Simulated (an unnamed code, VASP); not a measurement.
## One calculation of Ta, two programs

```
Ta
1.0
     0.00000    2.89987    2.89987
     2.89987    0.00000    2.89987
     2.89987    2.89987    0.00000
Ta
2
Direct
  0.12500 0.12500 0.12500
  0.87500 0.87500 0.87500
```

Alike in both runs: task relaxation of cell and atoms; functional r2SCAN; k mesh 9 × 9 × 9; occupations fermi-dirac, width 0.1 eV; no spin polarisation.

```csv
,VASP,unnamed code
version,VASP 6.6.1,unnamed code
potentials or method,"VASP PAW PBE potentials, release 64 (Ta_sv_GW)","plane waves (500 eV) with PAW, scalar-relativistic"
plane-wave cutoff (eV),550,500
valence electrons in the cell,26,26
```

```tsv
	VASP	unnamed code	unnamed code less VASP
relaxed volume (Å³/atom)	27.48	27.81	+0.331
relaxed length of the cell vector where the two differ most in proportion (Å)	4.268	4.285	+0.0171
```

VASP's potentials were made for PBE, not for r2SCAN.

Spin-orbit coupling is off throughout.

Run times:

|  | VASP | unnamed code |
| --- | --- | --- |
| wall time | not given | 25 s |
| run on | 1 core | 1 thread |
| processor | AMD EPYC 7R13 (Zen 3) | Intel Xeon Platinum 8259CL (Skylake/Cascade Lake) |
| launch command | `mpirun -np 1 vasp_std > vasp.out` | `dft run input.yaml --threads 1 --pin off --max-ram 3584MiB --backend cpu --events-out ev --progress --plain --runs-dir out` |

Each run was timed once on a shared host, so it is rough. The unnamed code's time covers its whole relaxation, of 5 steps. The unnamed code was a development build. These times show the scale of the cost.
